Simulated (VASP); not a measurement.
# La3N2 in VASP: further runs

The runs below take La3N2 through single point, with PBE.

All numbers are computed with VASP 6.6.1; they aren't measurements. Logs are shortened: lines on timing, memory, paths and dates and some standing lists are left out, and cuts for length are marked.

### 1 The cell of the first run

It takes space group Cmmm (No. 65, orthorhombic). The conventional cell has a = 6.154 Å, b = 11.307 Å, c = 3.739 Å, α = 90.00°, β = 90.00°, γ = 90.00°. Within 3.4 Å of La (site symmetry m2m) lie 4 N at 2.60 Å and 1 La at 3.34 Å. Within 3.2 Å of La (site symmetry mmm) lie 2 N at 2.39 Å. Within 1.8 Å of N (site symmetry 2mm) lie 1 N at 1.37 Å.

The cell was generated, and may not be a known phase.

### 2 Single point, PBE

Input file INCAR:

```
PREC = Accurate ; ENCUT = 520
EDIFF = 1E-6 ; ISMEAR = 0
SIGMA = 0.1 ; LREAL = False
LASPH = True ; NELM = 60
ALGO = Normal ; ISIF = 2
LWAVE = False ; LCHARG = True
GGA = PE ; LELF = True
LVHAR = True ; NBANDS = 30
```

Input file KPOINTS:

```
Automatic mesh
0
Gamma
  8 8 10
```

Input file POSCAR:

```
La3N2
1.0
    3.0769490716     -5.6534607962      0.0000000000
    3.0769490716      5.6534607962      0.0000000000
    0.0000000000      0.0000000000      3.7394211426
La N
3 2
Direct
    0.3525059013      0.6474940987      0.5000000000
    0.6474940987      0.3525059013      0.5000000000
    0.0000000000      0.0000000000      0.0000000000
    0.3883763258      0.3883763258      0.0000000000
    0.6116236742      0.6116236742      0.0000000000
```

Potentials or basis: VASP PAW PBE potentials, release 64 (La, N).

On the command line:

```
$ cat potpaw_PBE.64/La/POTCAR potpaw_PBE.64/N/POTCAR > POTCAR
$ mpirun -np 1 vasp_std > vasp.out
```

OUTCAR:

```text
PREC = Accurate
   ENCUT = 520
   EDIFF = 1E-6
   ISMEAR = 0
   LREAL = False
   LASPH = True
   NELM = 60
   ISIF = 2
   GGA = PE

 ion  position               nearest neighbor table
   1  0.353  0.647  0.500-   4 2.60   5 2.60   4 2.60   5 2.60   2 3.34
   2  0.647  0.353  0.500-   4 2.60   5 2.60   4 2.60   5 2.60   1 3.34
   3  0.000  0.000  0.000-   4 2.39   5 2.39
   4  0.388  0.388  0.000-   5 1.37   3 2.39   1 2.60   2 2.60   1 2.60   2 2.60
   5  0.612  0.612  0.000-   4 1.37   3 2.39   1 2.60   2 2.60   1 2.60   2 2.60

  LATTYP: Found a base centered orthorhombic cell.
 ALAT       =     6.1538981432
 B/A-ratio  =     1.8373592363
 C/A-ratio  =     0.6076508021

  Lattice vectors:

 A1 = (   3.0769490716,  -5.6534607962,   0.0000000000)
 A2 = (   3.0769490716,   5.6534607962,   0.0000000000)
 A3 = (   0.0000000000,   0.0000000000,   3.7394211426)

Analysis of symmetry for initial positions (statically):
=====================================================================
 Subroutine PRICEL returns:
 Original cell was already a primitive cell.

 Routine SETGRP: Setting up the symmetry group for a
 base centered orthorhombic supercell.

 Subroutine GETGRP returns: Found  8 space group operations
 (whereof  8 operations were pure point group operations)
 out of a pool of  8 trial point group operations.

The static configuration has the point symmetry D_2h.

Analysis of symmetry for dynamics (positions and initial velocities):
=====================================================================
 Subroutine PRICEL returns:
 Original cell was already a primitive cell.

 Routine SETGRP: Setting up the symmetry group for a
 base centered orthorhombic supercell.

 Subroutine GETGRP returns: Found  8 space group operations
 (whereof  8 operations were pure point group operations)
 out of a pool of  8 trial point group operations.

The dynamic configuration has the point symmetry D_2h.

 Subroutine INISYM returns: Found  8 space group operations
 (whereof  8 operations are pure point group operations),
 and found     1 'primitive' translations

----------------------------------------------------------------------------------------

                                     Primitive cell

  volume of cell :     130.0975

  direct lattice vectors                    reciprocal lattice vectors
     3.076949072 -5.653460796  0.000000000     0.162498627 -0.088441402  0.000000000
     3.076949072  5.653460796  0.000000000     0.162498627  0.088441402  0.000000000
     0.000000000  0.000000000  3.739421143     0.000000000  0.000000000  0.267421069

  length of vectors
     6.436554557  6.436554557  3.739421143     0.185007258  0.185007258  0.267421069

  position of ions in fractional coordinates (direct lattice)
     0.352505901  0.647494099  0.500000000
     0.647494099  0.352505901  0.500000000
     0.000000000  0.000000000  0.000000000
     0.388376326  0.388376326  0.000000000
     0.611623674  0.611623674  0.000000000

  ion indices of the primitive-cell ions
   primitive index   ion index
                 1           1
                 2           2
                 3           3
                 4           4
                 5           5

----------------------------------------------------------------------------------------

 KPOINTS: Automatic mesh

Automatic generation of k-mesh.
 Grid dimensions read from file:
 generate k-points for:    8    8   10

 Generating k-lattice:

  Cartesian coordinates                     Fractional coordinates (reciprocal lattice)
     0.020312328 -0.011055175  0.000000000     0.125000000  0.000000000  0.000000000
     0.020312328  0.011055175  0.000000000     0.000000000  0.125000000  0.000000000
     0.000000000  0.000000000  0.026742107     0.000000000  0.000000000  0.100000000

  Length of vectors
     0.023125907  0.023125907  0.026742107

  Shift w.r.t. Gamma in fractional coordinates (k-lattice)
     0.000000000  0.000000000  0.000000000

 Subroutine IBZKPT returns following result:
 ===========================================

 Found    126 irreducible k-points:

 Following reciprocal coordinates:
            Coordinates               Weight
  0.000000  0.000000  0.000000      1.000000
  0.125000 -0.000000  0.000000      4.000000
  0.250000 -0.000000  0.000000      4.000000
  0.375000 -0.000000  0.000000      4.000000
  0.500000 -0.000000  0.000000      2.000000
  0.125000  0.125000  0.000000      2.000000
[... 16 lines left out ...]
  0.125000 -0.000000  0.100000      8.000000
  0.250000 -0.000000  0.100000      8.000000
 [... further k-points ...]
   k-points           NKPTS =    126   k-points in BZ     NKDIM =    126   number of bands    NBANDS=     30
   number of dos      NEDOS =    301   number of ions     NIONS =      5
   total plane-waves  NPLWV =  64512
   dimension x,y,z NGX =    48 NGY =   48 NGZ =   28
   dimension x,y,z NGXF=    96 NGYF=   96 NGZF=   56
   ions per type =               3   2
   NGX,Y,Z   is equivalent  to a cutoff of  12.40, 12.40, 12.45 a.u.
   NGXF,Y,Z  is equivalent  to a cutoff of  24.80, 24.80, 24.90 a.u.
 SYSTEM =  unknown system
   PREC   = accura    normal or accurate (medium, high low for compatibility)
   ISTART =      0    job   : 0-new  1-cont  2-samecut
   ICHARG =      2    charge: 1-file 2-atom 10-const
   ISPIN  =      1    spin polarized calculation?
   LNONCOLLINEAR =      F non collinear calculations
   LSORBIT =      F    spin-orbit coupling
   LASPH  =      T    aspherical Exc in radial PAW
   ENCUT  =  520.0 eV  38.22 Ry    6.18 a.u.  11.97 11.97  6.95*2*pi/ulx,y,z
   NELM   =     60;   NELMIN=  2; NELMDL= -5     # of ELM steps
   EDIFF  = 0.1E-05   stopping-criterion for ELM
   LREAL  =      F    real-space projection
   EDIFFG = 0.1E-04   stopping-criterion for IOM
   NSW    =      0    number of steps for IOM
   IBRION =     -1    ionic relax: 0-MD 1-quasi-New 2-CG
   NFREE  =      0    steps in history (QN), initial steepest desc. (CG)
   ISIF   =      2    stress and relaxation
   ISYM   =      2    0-nonsym 1-usesym 2-fastsym
   POTIM  = 0.5000    time-step for ionic-motion
   TEBEG  =    0.0;   TEEND  =   0.0 temperature during run
   PSTRESS=    0.0 pullay stress
   NELECT =      43.0000    total number of electrons
   NUPDOWN=      -1.0000    fix difference up-down
   EMIN   =  10.00;   EMAX   =-10.00  energy-range for DOS
   EFERMI =   0.00;   METHOD = LEGACY
   ISMEAR =     0;   SIGMA  =   0.10  broadening in eV -4-tet -1-fermi 0-gaus
   EFERMI_NEDOS =   21; number of points for ismear=-14 and -15
   IALGO  =     38    algorithm
   IMIX   =      4    mixing-type and parameters
     AMIX     =   0.40;   BMIX     =  1.00
     AMIX_MAG =   1.60;   BMIX_MAG =  1.00
  volume/ion in A,a.u.               =      26.02       175.59
  Fermi-wavevector in a.u.,A,eV,Ry     =   1.131900  2.138980 17.431744  1.281197
  Thomas-Fermi vector in A             =   2.268600
   LORBIT       =      0    0 simple, 1 ext, 2 COOP (PROOUT), +10 PAW based schemes
   GGA     = PE    functional components
   LHFCALC =     F    Hartree Fock is set to
   AEXX    =    0.0000 exact exchange contribution
   IVDW    =     0    specifies the selected vdW correction
   LEPSILON=     F    determine dielectric tensor
   LRPA    =     F    only Hartree local field effects (RPA)
 non-spin polarized calculation
 Gauss-broadening in eV      SIGMA  =   0.10
  energy-cutoff  :      520.00
  volume of cell :      130.10
 maximum number of plane-waves:      3530
   NGX = 23   NGY = 23   NGZ = 13

 number of electron      42.9999996 magnetization

 Free energy of the ion-electron system (eV)
  ---------------------------------------------------
  ext. energy  EPLUGINS =         0.00000000
  ---------------------------------------------------
  free energy    TOTEN  =       -34.78565516 eV

  energy without entropy =      -34.75825065  energy(sigma->0) =      -34.77195291

 E-fermi :   7.3337     XC(G=0):  -9.5461

 val. band max:        7.3334037802   @ k =  -0.2500   0.2500   0.2000
 cond. band min:       7.3387571863   @ k =   0.5000   0.1250   0.3000
 fundamental gap:      0.0053534061
 Fermi energy:         7.3337274009

 k-point     1 :       0.0000    0.0000    0.0000
  band No.  band energies     occupation
      1     -25.6347      2.00000
      2     -25.4321      2.00000
      3     -25.1334      2.00000
      4     -13.2779      2.00000
      5     -10.0078      2.00000
      6      -9.3648      2.00000
[... 22 lines left out ...]
     29       9.3212      0.00000
     30       9.3460      0.00000

 k-point     2 :       0.1250   -0.0000    0.0000
  band No.  band energies     occupation
      1     -25.6305      2.00000
      2     -25.4353      2.00000
      3     -25.1347      2.00000
      4     -13.2964      2.00000
      5      -9.9379      2.00000
      6      -9.3724      2.00000
[... 22 lines left out ...]
     29       9.3378      0.00000
     30       9.3454      0.00000

 k-point     3 :       0.2500   -0.0000    0.0000
  band No.  band energies     occupation
      1     -25.6199      2.00000
      2     -25.4433      2.00000
      3     -25.1379      2.00000
      4     -13.3390      2.00000
      5      -9.7668      2.00000
      6      -9.3633      2.00000
[... 22 lines left out ...]
     29       9.2959      0.00000
     30       9.3358      0.00000

 k-point     4 :       0.3750   -0.0000    0.0000
  band No.  band energies     occupation
      1     -25.6084      2.00000
      2     -25.4522      2.00000
      3     -25.1413      2.00000
      4     -13.3789      2.00000
      5      -9.5873      2.00000
      6      -9.3392      2.00000
[... 22 lines left out ...]
     29       9.2938      0.00000
     30       9.3219      0.00000

 k-point     5 :       0.5000   -0.0000    0.0000
  band No.  band energies     occupation
      1     -25.6032      2.00000
      2     -25.4562      2.00000
      3     -25.1427      2.00000
      4     -13.3948      2.00000
      5      -9.4801      2.00000
      6      -9.3936      2.00000
[... 22 lines left out ...]
     29       9.2692      0.00000
     30       9.3088      0.00000
[... 526 lines left out ...]
     29       9.2467      0.00000
     30       9.2805      0.00000

 k-point    22 :       0.0000    0.0000    0.1000
  band No.  band energies     occupation
      1     -25.6248      2.00000
      2     -25.4252      2.00000
      3     -25.1280      2.00000
      4     -13.2920      2.00000
      5      -9.9756      2.00000
      6      -9.4566      2.00000
[... 22 lines left out ...]
     29       9.2768      0.00000
     30       9.3048      0.00000

 k-point    23 :       0.1250   -0.0000    0.1000
  band No.  band energies     occupation
      1     -25.6208      2.00000
      2     -25.4283      2.00000
      3     -25.1291      2.00000
      4     -13.3106      2.00000
      5      -9.9066      2.00000
      6      -9.4535      2.00000
[... 22 lines left out ...]
     29       9.2693      0.00000
     30       9.3264      0.00000

 k-point    24 :       0.2500   -0.0000    0.1000
  band No.  band energies     occupation
      1     -25.6105      2.00000
      2     -25.4363      2.00000
      3     -25.1320      2.00000
      4     -13.3535      2.00000
      5      -9.7394      2.00000
      6      -9.4543      2.00000
[... 22 lines left out ...]
     29       9.2358      0.00000
     30       9.2982      0.00000

 [... further k-points ...]

------------------------ aborting loop because EDIFF is reached ----------------------------------------

  FORCE on cell =-STRESS in cart. coord.  units (eV):
  Direction    XX          YY          ZZ          XY          YZ          ZX
  --------------------------------------------------------------------------------------
  -------------------------------------------------------------------------------------
  Total       -0.0041405     -0.0637791     -0.0789015     -0.0000000      0.0000000      0.0000000
  in kB       -0.0509906     -0.7854529     -0.9716878     -0.0000000      0.0000000      0.0000000
  external PRESSURE =      -0.6027105 kB  Pullay stress =       0.0000000 kB

 VOLUME and BASIS-vectors are now :
 -----------------------------------------------------------------------------
  energy-cutoff  :      520.00
  volume of cell :      130.10
      direct lattice vectors                 reciprocal lattice vectors
     3.076949072 -5.653460796  0.000000000     0.162498627 -0.088441402  0.000000000
     3.076949072  5.653460796  0.000000000     0.162498627  0.088441402  0.000000000
     0.000000000  0.000000000  3.739421143     0.000000000  0.000000000  0.267421069

 POSITION                                       TOTAL-FORCE (eV/Angst)
 -----------------------------------------------------------------------------------
      3.07695      1.66770      1.86971         0.000000     -0.006463      0.000000
      3.07695     -1.66770      1.86971         0.000000      0.006463     -0.000000
      0.00000      0.00000      0.00000        -0.000000     -0.000000     -0.000000
      2.39003      0.00000      0.00000        -0.137265      0.000000     -0.000000
      3.76387      0.00000      0.00000         0.137265      0.000000     -0.000000
 -----------------------------------------------------------------------------------
    total drift:                                0.000000      0.000000      0.000000

  FREE ENERGIE OF THE ION-ELECTRON SYSTEM (eV)
  ---------------------------------------------------
  free  energy   TOTEN  =       -34.7856551610 eV

  energy  without entropy=      -34.7582506539  energy(sigma->0) =      -34.77195291
```

Wall time 5.6 min (1 thread of Intel Xeon 6975P-C (Granite Rapids), shared host); peak memory 0.57 GiB.

Results:

* Free energy: -34.7857 eV
* Pressure: -0.1 GPa
* Largest force: 0.137 eV/Å
* Band gap on the k mesh: zero (an odd number of electrons rules out a gap without spin polarisation)

Forces on the atoms (eV/Å):
```
La   0.000 -0.006  0.000
La   0.000  0.006  0.000
La   0.000  0.000  0.000
N   -0.137  0.000  0.000
N    0.137  0.000  0.000
```

Caveat: spin-orbit coupling is left out, which moves the levels of the heavy elements.

### 3 Single point, PBE

Input file INCAR:

```
SYSTEM = La3N2
PREC = Accurate ; ENCUT = 520
EDIFF = 1E-7 ; ISMEAR = 0
SIGMA = 0.2 ; LREAL = .FALSE.
LASPH = .TRUE. ; NELM = 80
ALGO = Normal ; ISIF = 2
LWAVE = .FALSE. ; LCHARG = .FALSE.
GGA = PE ; NBANDS = 54
```

Input file KPOINTS:

```
regular mesh
0
G
  4 4 4
  0 0 0
```

Input file POSCAR:

```
La3N2
1.0
   -6.1470100585     -0.0053576902     -0.0053946136
    3.0685246221     -5.6369591253      0.0038862507
    0.0059758964     -0.0016116808      7.5092462806
La N
6 4
Direct
    0.3519469786      0.7052050356      0.2501181591
    0.3533590787      0.7052610545      0.7501050913
    0.6472080149      0.2947849469      0.2499449716
    0.6474566173      0.2947656890      0.7499036159
    1.0002208136      1.0003662255     -0.0001112049
    0.9998375580      0.9995996705      0.5000102235
    0.6116191778     -0.0000305012      0.0003072206
    0.6116206448     -0.0001798782      0.4998854006
    0.3883668476      1.0001902913     -0.0001179320
    0.3883642686      1.0000374662      0.4999544543
```

Potentials or basis: VASP PAW PBE potentials, release 64 (La, N).

On the command line:

```
$ cat potpaw_PBE.64/La/POTCAR potpaw_PBE.64/N/POTCAR > POTCAR
$ mpirun -np 1 vasp_std > vasp.out
```

It took 10 min on 1 thread of Intel Xeon 6975P-C (Granite Rapids), shared host; peak memory 0.59 GiB.

The run converged. Its results:

```yaml
Free_energy: -69.6643 eV
Pressure: 0.0 GPa
Largest_force: 0.145 eV/Å
Band_gap_on_the_k_mesh: zero (bands 43 and 44 overlap by 0.75 eV)
```

Forces in eV/Å, atoms in the order of the input:
```
La  -0.006 -0.006 -0.004
La   0.007 -0.009  0.002
La   0.001  0.006  0.000
La  -0.002  0.010 -0.002
La   0.004  0.007  0.004
La   0.001 -0.008 -0.001
N   -0.145 -0.002 -0.004
N   -0.143 -0.002  0.006
N    0.140  0.002 -0.003
N    0.143  0.002  0.001
```

Levels at points of the mesh, in eV from the Fermi level:
```
           k point  band 39  band 40  band 41  band 42  band 43  band 44  band 45  band 46  band 47  band 48
(0.00, 0.00, 0.00)    -1.56    -0.78    -0.63    -0.50     0.03     0.21     0.63     0.65     1.21     1.25
(0.50, 0.00, 0.00)    -1.01    -0.67    -0.53    -0.35    -0.35    -0.23    -0.06     0.43     0.62     0.79
(0.00, 0.50, 0.00)    -1.55    -0.94    -0.80    -0.34     0.09     0.15     0.30     0.36     0.82     0.83
(0.50, 0.50, 0.00)    -1.01    -0.67    -0.53    -0.35    -0.34    -0.23    -0.06     0.44     0.62     0.79
(0.00, 0.00, 0.50)    -1.34    -1.33    -0.19    -0.19    -0.06    -0.06     0.75     0.76     1.28     1.28
(0.50, 0.00, 0.50)    -0.64    -0.64    -0.09    -0.09     0.14     0.14     0.35     0.36     0.59     0.59
(0.00, 0.50, 0.50)    -0.94    -0.94    -0.79    -0.79     0.51     0.52     0.73     0.73     0.73     0.73
(0.50, 0.50, 0.50)    -0.63    -0.63    -0.09    -0.09     0.14     0.14     0.35     0.36     0.59     0.59
```

Caveat: spin-orbit coupling is left out, which moves the levels of the heavy elements.
